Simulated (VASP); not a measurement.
# CSO in VASP: further runs

The runs below take CSO through single point, with r2SCAN+D3(BJ).

Everything below comes from runs of VASP 6.6.1. Logs are shortened: lines on timing, memory, paths and dates and some standing lists are left out, and cuts for length are marked.

### Step 1. The cell of the first run

The cell holds a disordered packing, 30 atoms: a = 10.257 Å, b = 10.257 Å, c = 10.257 Å, α = 90.00°, β = 90.00°, γ = 90.00°.

### Step 2. Single point, r2SCAN+D3(BJ)

Contents of POSCAR:

```
CSO
1.0
   10.2566880000      0.0000000000      0.0000000000
    0.0000000000     10.2566880000      0.0000000000
    0.0000000000      0.0000000000     10.2566880000
O C S
10 10 10
Direct
    0.4823299414      0.3048783359      0.0437989527
    0.1707411654      0.1192354034      0.3385072212
    0.9657035206      0.4853420404      0.6154183284
    0.0539940181      0.7828057938      0.6708672856
    0.7360616838      0.9138734086      0.7684596321
    0.7499422788      0.2306383424      0.5047944042
    0.6264723169      0.5418188561      0.5567414944
    0.7674833260      0.9489934187      0.3129507739
    0.1886841476      0.3462637476     -0.1490489721
    0.2395162825      0.0513430184      1.0300260840
    0.4817797502      0.3283369601      0.1545051813
    0.1913560598      0.0083858712      0.3323421902
    0.9219600234      0.5030018025      0.7180847712
    0.1409228355      0.7615199032      0.7400848579
    0.6577437224      0.9275957090      0.8487129417
    0.6843539445      0.2351324992      0.5966751658
    0.5770482685      0.6429766486      0.5461433306
    0.8103246128      0.8486483418      0.3423747756
    0.1667883163      0.3647824551     -0.0395504664
    0.1350690992      0.0372523953      0.9885119721
    0.4811970710      0.3604150781      0.3029721227
    0.2192002607     -0.1408342996      0.3236465137
    0.8634885610      0.5265565475      0.8565521925
    0.2586970531      0.7340175350      0.8327227906
    0.5522109068      0.9470109996      0.9560788454
    0.5962562763      0.2416841541      0.7207669903
    0.5100716740      0.7785064612      0.5314104524
    0.8681514240      0.7136237630      0.3821086046
    0.1374944097      0.3878112401      0.1076993220
   -0.0053108501      0.0196744700      0.9329212415
```

Contents of INCAR.step1:

```
SYSTEM = CSO
PREC = Accurate
ENCUT = 520
ISMEAR = -1
SIGMA = 0.02
LREAL = Auto
LASPH = .TRUE.
NELM = 100
NBANDS = 101
GGA = PE
ALGO = Normal
EDIFF = 1E-4
LWAVE = .TRUE.
LCHARG = .FALSE.
```

Contents of INCAR.step2:

```
SYSTEM = CSO
PREC = Accurate
ENCUT = 520
EDIFF = 1E-6
ISMEAR = -1
SIGMA = 0.02
LREAL = Auto
LASPH = .TRUE.
NELM = 100
ALGO = Normal
ISIF = 2
LWAVE = .FALSE.
LCHARG = .FALSE.
METAGGA = R2SCAN
LMIXTAU = .TRUE.
IVDW = 12
VDW_S6 = 1.0
VDW_S8 = 0.78981345
VDW_A1 = 0.49484001
VDW_A2 = 5.73083694
NBANDS = 101
ISTART = 1
```

Contents of KPOINTS:

```
regular mesh
0
G
  1 1 1
  0 0 0
```

Potentials or basis: VASP PAW PBE potentials, release 64 (O, C, S).

Started as:

```sh
cat potpaw_PBE.64/O/POTCAR potpaw_PBE.64/C/POTCAR potpaw_PBE.64/S/POTCAR > POTCAR
cp INCAR.step1 INCAR
mpirun -np 1 vasp_gam > vasp.out
cp INCAR.step2 INCAR
mpirun -np 1 vasp_gam > vasp.out
```

OUTCAR:

```text
SYSTEM = CSO
   PREC = Accurate
   ENCUT = 520
   EDIFF = 1E-6
   ISMEAR = -1
   LREAL = Auto
   LASPH = .TRUE.
   NELM = 100
   ISIF = 2
   METAGGA = R2SCAN
   IVDW = 12
   ISTART = 1
 IVDW          = 12

 ion  position               nearest neighbor table
   1  0.482  0.305  0.044-  11 1.16
   2  0.171  0.119  0.339-  12 1.16
   3  0.966  0.485  0.615-  13 1.16
   4  0.054  0.783  0.671-  14 1.16
   5  0.736  0.914  0.768-  15 1.16
   6  0.750  0.231  0.505-  16 1.16
   7  0.626  0.542  0.557-  17 1.16
   8  0.767  0.949  0.313-  18 1.16
   9  0.189  0.346  0.851-  19 1.16
  10  0.240  0.051  0.030-  20 1.16
  11  0.482  0.328  0.155-   1 1.16  21 1.56
  12  0.191  0.008  0.332-   2 1.16  22 1.56
  13  0.922  0.503  0.718-   3 1.16  23 1.56
  14  0.141  0.762  0.740-   4 1.16  24 1.56
  15  0.658  0.928  0.849-   5 1.16  25 1.56
  16  0.684  0.235  0.597-   6 1.16  26 1.56
  17  0.577  0.643  0.546-   7 1.16  27 1.56
  18  0.810  0.849  0.342-   8 1.16  28 1.56
  19  0.167  0.365  0.960-   9 1.16  29 1.56
  20  0.135  0.037  0.989-  10 1.16  30 1.56
  21  0.481  0.360  0.303-  11 1.56
  22  0.219  0.859  0.324-  12 1.56
  23  0.863  0.527  0.857-  13 1.56
  24  0.259  0.734  0.833-  14 1.56
  25  0.552  0.947  0.956-  15 1.56
  26  0.596  0.242  0.721-  16 1.56
  27  0.510  0.779  0.531-  17 1.56
  28  0.868  0.714  0.382-  18 1.56
  29  0.137  0.388  0.108-  19 1.56
  30  0.995  0.020  0.933-  20 1.56

  LATTYP: Found a simple cubic cell.
 ALAT       =    10.2566880000

  Lattice vectors:

 A1 = (  10.2566880000,   0.0000000000,   0.0000000000)
 A2 = (   0.0000000000,  10.2566880000,   0.0000000000)
 A3 = (   0.0000000000,   0.0000000000,  10.2566880000)

Analysis of symmetry for initial positions (statically):
=====================================================================
 Subroutine PRICEL returns:
 Original cell was already a primitive cell.

 Routine SETGRP: Setting up the symmetry group for a
 simple cubic supercell.

 Subroutine GETGRP returns: Found  1 space group operations
 (whereof  1 operations were pure point group operations)
 out of a pool of 48 trial point group operations.

The static configuration has the point symmetry C_1 .

Analysis of symmetry for dynamics (positions and initial velocities):
=====================================================================
 Subroutine PRICEL returns:
 Original cell was already a primitive cell.

 Routine SETGRP: Setting up the symmetry group for a
 simple cubic supercell.

 Subroutine GETGRP returns: Found  1 space group operations
 (whereof  1 operations were pure point group operations)
 out of a pool of 48 trial point group operations.

The dynamic configuration has the point symmetry C_1 .

 Subroutine INISYM returns: Found  1 space group operations
 (whereof  1 operations are pure point group operations),
 and found     1 'primitive' translations

----------------------------------------------------------------------------------------

                                     Primitive cell

  volume of cell :    1079.0000

  direct lattice vectors                    reciprocal lattice vectors
    10.256688000  0.000000000  0.000000000     0.097497360  0.000000000  0.000000000
     0.000000000 10.256688000  0.000000000     0.000000000  0.097497360  0.000000000
     0.000000000  0.000000000 10.256688000     0.000000000  0.000000000  0.097497360

  length of vectors
    10.256688000 10.256688000 10.256688000     0.097497360  0.097497360  0.097497360

  position of ions in fractional coordinates (direct lattice)
     0.482329941  0.304878336  0.043798953
     0.170741165  0.119235403  0.338507221
     0.965703521  0.485342040  0.615418328
     0.053994018  0.782805794  0.670867286
     0.736061684  0.913873409  0.768459632
     0.749942279  0.230638342  0.504794404
[... 22 lines left out ...]
     0.137494410  0.387811240  0.107699322
     0.994689150  0.019674470  0.932921241

  ion indices of the primitive-cell ions
   primitive index   ion index
                 1           1
                 2           2
                 3           3
                 4           4
                 5           5
                 6           6
[... 22 lines left out ...]
                29          29
                30          30

----------------------------------------------------------------------------------------

 KPOINTS: regular mesh

Automatic generation of k-mesh.
 Grid dimensions read from file:
 generate k-points for:    1    1    1

 Generating k-lattice:

  Cartesian coordinates                     Fractional coordinates (reciprocal lattice)
     0.097497360  0.000000000  0.000000000     1.000000000  0.000000000  0.000000000
     0.000000000  0.097497360  0.000000000     0.000000000  1.000000000  0.000000000
     0.000000000  0.000000000  0.097497360     0.000000000  0.000000000  1.000000000

  Length of vectors
     0.097497360  0.097497360  0.097497360

  Shift w.r.t. Gamma in fractional coordinates (k-lattice)
     0.000000000  0.000000000  0.000000000

 Subroutine IBZKPT returns following result:
 ===========================================

 Found      1 irreducible k-points:

 Following reciprocal coordinates:
            Coordinates               Weight
  0.000000  0.000000  0.000000      1.000000
   k-points           NKPTS =      1   k-points in BZ     NKDIM =      1   number of bands    NBANDS=    101
   number of dos      NEDOS =    301   number of ions     NIONS =     30
   total plane-waves  NPLWV = 512000
   dimension x,y,z NGX =    80 NGY =   80 NGZ =   80
   dimension x,y,z NGXF=   160 NGYF=  160 NGZF=  160
   ions per type =              10  10  10
   NGX,Y,Z   is equivalent  to a cutoff of  12.97, 12.97, 12.97 a.u.
   NGXF,Y,Z  is equivalent  to a cutoff of  25.93, 25.93, 25.93 a.u.
 SYSTEM =  CSO
   PREC   = accura    normal or accurate (medium, high low for compatibility)
   ISTART =      1    job   : 0-new  1-cont  2-samecut
   ICHARG =      0    charge: 1-file 2-atom 10-const
   ISPIN  =      1    spin polarized calculation?
   LNONCOLLINEAR =      F non collinear calculations
   LSORBIT =      F    spin-orbit coupling
   LASPH  =      T    aspherical Exc in radial PAW
   ENCUT  =  520.0 eV  38.22 Ry    6.18 a.u.  19.07 19.07 19.07*2*pi/ulx,y,z
   NELM   =    100;   NELMIN=  2; NELMDL=  0     # of ELM steps
   EDIFF  = 0.1E-05   stopping-criterion for ELM
   LREAL  =      T    real-space projection
   EDIFFG = 0.1E-04   stopping-criterion for IOM
   NSW    =      0    number of steps for IOM
   IBRION =     -1    ionic relax: 0-MD 1-quasi-New 2-CG
   NFREE  =      0    steps in history (QN), initial steepest desc. (CG)
   ISIF   =      2    stress and relaxation
   ISYM   =      2    0-nonsym 1-usesym 2-fastsym
   POTIM  = 0.5000    time-step for ionic-motion
   TEBEG  =    0.0;   TEEND  =   0.0 temperature during run
   PSTRESS=    0.0 pullay stress
   NELECT =     160.0000    total number of electrons
   NUPDOWN=      -1.0000    fix difference up-down
   EMIN   =  10.00;   EMAX   =-10.00  energy-range for DOS
   EFERMI =   0.00;   METHOD = LEGACY
   ISMEAR =    -1;   SIGMA  =   0.02  broadening in eV -4-tet -1-fermi 0-gaus
   EFERMI_NEDOS =   21; number of points for ismear=-14 and -15
   IALGO  =     38    algorithm
   IMIX   =      4    mixing-type and parameters
     AMIX     =   0.40;   BMIX     =  1.00
     AMIX_MAG =   1.60;   BMIX_MAG =  1.00
  volume/ion in A,a.u.               =      35.97       242.72
  Fermi-wavevector in a.u.,A,eV,Ry     =   0.866512  1.637469 10.215829  0.750842
  Thomas-Fermi vector in A             =   1.984911
   LORBIT       =      0    0 simple, 1 ext, 2 COOP (PROOUT), +10 PAW based schemes
   METAGGA = R2SCAN    functional components
   LHFCALC =     F    Hartree Fock is set to
   AEXX    =    0.0000 exact exchange contribution
   IVDW    =    12    specifies the selected vdW correction
   LEPSILON=     F    determine dielectric tensor
   LRPA    =     F    only Hartree local field effects (RPA)
 non-spin polarized calculation
  energy-cutoff  :      520.00
  volume of cell :     1079.00
 maximum number of plane-waves:     14496
 NGX is ok and might be reduce to    80
   NGX = 39   NGY = 39   NGZ = 39

 number of electron     160.0000010 magnetization

 Free energy of the ion-electron system (eV)
  ---------------------------------------------------
  ext. energy  EPLUGINS =         0.00000000
  ---------------------------------------------------
  free energy    TOTEN  =      -253.92910547 eV

  energy without entropy =     -253.92910547  energy(sigma->0) =     -253.92910547

 E-fermi :  -3.6511     XC(G=0):  -5.3050

 val. band max:       -4.2261205266   @ k =   0.0000   0.0000   0.0000
 cond. band min:       1.1718009784   @ k =   0.0000   0.0000   0.0000
 fundamental gap:      5.3979215050
 Fermi energy:        -3.6511240060

 k-point     1 :       0.0000    0.0000    0.0000
  band No.  band energies     occupation
      1     -27.1007      2.00000
      2     -27.0952      2.00000
      3     -27.0657      2.00000
      4     -27.0563      2.00000
      5     -27.0212      2.00000
      6     -26.9989      2.00000
[... 84 lines left out ...]
     91       1.4547      0.00000
     92       1.4790      0.00000
 [bands above 92 left out]

------------------------ aborting loop because EDIFF is reached ----------------------------------------

 Edisp (eV)   -0.93202

 E8    (eV) :    -0.2149

  FORCE on cell =-STRESS in cart. coord.  units (eV):
  Direction    XX          YY          ZZ          XY          YZ          ZX
  --------------------------------------------------------------------------------------
  -------------------------------------------------------------------------------------
  Total      -0.75036    -0.50588    -0.28713    -0.23122    -0.01429    -0.46020
  in kB      -1.11419    -0.75116    -0.42635    -0.34334    -0.02122    -0.68334
  external pressure =       -0.76 kB  Pullay stress =        0.00 kB

 VOLUME and BASIS-vectors are now :
 -----------------------------------------------------------------------------
  energy-cutoff  :      520.00
  volume of cell :     1079.00
      direct lattice vectors                 reciprocal lattice vectors
    10.256688000  0.000000000  0.000000000     0.097497360  0.000000000  0.000000000
     0.000000000 10.256688000  0.000000000     0.000000000  0.097497360  0.000000000
     0.000000000  0.000000000 10.256688000     0.000000000  0.000000000  0.097497360

 POSITION                                       TOTAL-FORCE (eV/Angst)
 -----------------------------------------------------------------------------------
      4.94711      3.12704      0.44923         0.000129     -0.144564     -0.677867
      1.75124      1.22296      3.47196        -0.146577      0.776554      0.050350
      9.90492      4.97800      6.31215         0.260285     -0.106527     -0.646004
      0.55380      8.02899      6.88088        -0.422453      0.089774     -0.331682
      7.54956      9.37331      7.88185         0.668902     -0.121780     -0.641067
      7.69192      2.36559      5.17752         0.406196     -0.025931     -0.561559
[... 22 lines left out ...]
      1.41024      3.97766      1.10464         0.046318     -0.031709     -0.288089
     10.20222      0.20179      9.56868         0.368346      0.035032      0.135317
 -----------------------------------------------------------------------------------
    total drift:                               -0.006128      0.010365     -0.006731

  FREE ENERGIE OF THE ION-ELECTRON SYSTEM (eV)
  ---------------------------------------------------
  free  energy   TOTEN  =      -254.8611257813 eV

  energy  without entropy=     -254.8611257813  energy(sigma->0) =     -254.86112578
```

Wall time 13 min (1 thread of Intel Xeon Platinum 8259CL at 2.50GHz (Skylake/Cascade Lake), shared host); peak memory 1.1 GiB.

Results:

```yaml
Free_energy: -254.8611 eV
Pressure: -0.1 GPa
Largest_force: 1.174 eV/Å
Dispersion_energy_per_atom: -0.031 eV
```

Forces in eV/Å, atoms in the order of the input:
```
O    0.000 -0.145 -0.678
O   -0.147  0.777  0.050
O    0.260 -0.107 -0.646
O   -0.422  0.090 -0.332
O    0.669 -0.122 -0.641
O    0.406 -0.026 -0.562
O    0.325 -0.656  0.082
O   -0.287  0.677 -0.202
O    0.096 -0.084 -0.605
O    0.558  0.051  0.187
C   -0.024  0.209  0.985
C    0.215 -1.065 -0.078
C   -0.429  0.155  0.938
C    0.783 -0.147  0.596
C   -0.834  0.130  0.816
C   -0.610  0.054  0.890
C   -0.438  0.934 -0.090
C    0.434 -0.999  0.280
C   -0.157  0.146  0.894
C   -0.902 -0.078 -0.324
S    0.019 -0.080 -0.316
S   -0.068  0.305  0.020
S    0.142 -0.037 -0.320
S   -0.368  0.051 -0.256
S    0.176 -0.042 -0.153
S    0.201 -0.027 -0.308
S    0.130 -0.286  0.035
S   -0.143  0.319 -0.109
S    0.046 -0.032 -0.288
S    0.368  0.035  0.135
```

Levels at points of the mesh, in eV from the Fermi level:
```
           k point  band 76  band 77  band 78  band 79  band 80  band 81  band 82  band 83  band 84  band 85
(0.00, 0.00, 0.00)    -0.72    -0.68    -0.66    -0.59    -0.57     4.82     4.88     4.90     4.95     4.95
```

Caveat: the k points lie up to 0.61 Å⁻¹ apart; the PAW data sets were made with another functional, which shifts forces and pressure a little.

### Step 3. Single point, r2SCAN+D3(BJ)

Contents of POSCAR:

```
CSO
1.0
   10.2566880000      0.0000000000      0.0000000000
    0.0000000000     10.2566880000      0.0000000000
    0.0000000000      0.0000000000     10.2566880000
O C S
10 10 10
Direct
    0.4823486880      0.3018810751      0.0295514497
    0.1212477166      0.0938412088      0.3365413865
    0.9721364245      0.5092969582      0.6119519283
    0.0384432090      0.7906840883      0.6833492449
    0.7623416058      0.9248989537      0.8141127038
    0.7530208582      0.2453911048      0.5084779804
    0.6384029620      0.5520885494      0.5479254122
    0.7738267948      0.9405375302      0.3071849314
    0.1355895782      0.3471393495     -0.1375102762
    0.2654853107      0.1105132573      0.9999036726
    0.4890760058      0.3194793485      0.1462265402
    0.1689141758     -0.0091452523      0.3291413369
    0.9216912906      0.5084487312      0.7151918826
    0.1270098106      0.7658612605      0.7476000050
    0.6635280317      0.9410347668      0.8729133615
    0.6832614973      0.2273833425      0.5920332177
    0.5894885367      0.6533298078      0.5394918906
    0.8066931547      0.8366833426      0.3260896695
    0.1579652223      0.3774122797     -0.0292199587
    0.1669739783      0.0621838161      0.9720389272
    0.5057773036      0.3371458701      0.2964504721
    0.2312052390     -0.1457098042      0.3212245512
    0.8605311968      0.5326865748      0.8540183732
    0.2430024195      0.7231184180      0.8324909561
    0.5293034165      0.9496242842      0.9390263212
    0.5946948957      0.2088393446      0.7123449597
    0.5201094154      0.7906158401      0.5478669138
    0.8581327618      0.7056566408      0.3741558679
    0.1641075560      0.4114778572      0.1192392710
    0.0258465501      0.0199284603      0.9298323201
```

Contents of INCAR.step1:

```
PREC = Accurate
ENCUT = 520
ISMEAR = -1
SIGMA = 0.02
LREAL = Auto
LASPH = True
NELM = 60
NBANDS = 101
GGA = PE
ALGO = Normal
EDIFF = 1E-4
LWAVE = True
LCHARG = False
```

Contents of INCAR.step2:

```
PREC = Accurate
ENCUT = 520
EDIFF = 1E-6
ISMEAR = -1
SIGMA = 0.02
LREAL = Auto
LASPH = True
NELM = 60
ALGO = Normal
ISIF = 2
LWAVE = False
LCHARG = False
METAGGA = R2SCAN
LMIXTAU = True
IVDW = 12
VDW_S6 = 1.0
VDW_S8 = 0.78981345
VDW_A1 = 0.49484001
VDW_A2 = 5.73083694
NBANDS = 101
ISTART = 1
```

Contents of KPOINTS:

```
Automatic mesh
0
Gamma
  1 1 1
```

Potentials or basis: VASP PAW PBE potentials, release 64 (O, C, S).

Started as:

```sh
cat potpaw_PBE.64/O/POTCAR potpaw_PBE.64/C/POTCAR potpaw_PBE.64/S/POTCAR > POTCAR
cp INCAR.step1 INCAR
mpirun -np 1 vasp_gam > vasp.out
cp INCAR.step2 INCAR
mpirun -np 1 vasp_gam > vasp.out
```

Run time: 11 min. Hardware: 1 thread of Intel Xeon Platinum 8259CL at 2.50GHz (Skylake/Cascade Lake), shared host; peak memory 1.1 GiB.

The run converged. Its results:

* Free energy: -254.1197 eV
* Pressure: 0.0 GPa
* Largest force: 4.025 eV/Å
* Dispersion energy per atom: -0.031 eV

Forces in eV/Å, atoms in the order of the input:
```
O    0.145  0.729  3.836
O    0.013  0.050 -0.056
O   -0.657 -0.574  1.081
O   -1.236  0.632 -0.968
O   -1.555  0.550  1.209
O    2.385  0.513 -3.176
O    0.412 -0.964 -0.294
O   -1.393  3.550 -1.286
O    0.738  0.346  0.674
O    0.831 -0.295  0.303
C    0.117 -0.718 -3.179
C   -0.259  0.453  0.096
C    0.304  1.089 -0.126
C    0.570 -0.545  0.429
C    1.932 -0.917 -1.617
C   -1.808 -0.307  2.755
C   -1.050  1.909  0.791
C    0.952 -1.833  1.141
C   -1.009 -0.228 -0.075
C   -1.814  0.288 -0.552
S   -0.187  0.006 -0.704
S    0.236 -0.478 -0.089
S    0.259 -0.531 -0.965
S    0.714 -0.125  0.481
S   -0.366  0.219  0.488
S   -0.568 -0.064  0.367
S    0.573 -1.032 -0.360
S    0.552 -1.650  0.049
S    0.265  0.017 -0.610
S    0.908 -0.087  0.357
```

Stress tensor (GPa, compression positive):
```
 0.34 -0.32  0.02
-0.32  0.83 -0.69
 0.02 -0.69 -1.09
```

Levels at points of the mesh, in eV from the Fermi level:
```
           k point  band 76  band 77  band 78  band 79  band 80  band 81  band 82  band 83  band 84  band 85
(0.00, 0.00, 0.00)    -0.61    -0.59    -0.57    -0.53    -0.51     4.68     4.76     4.80     4.84     4.89
```

Caveat: the k points lie up to 0.61 Å⁻¹ apart; the PAW data sets were made with another functional, which shifts forces and pressure a little.

(Continued in part 2 of 2.)
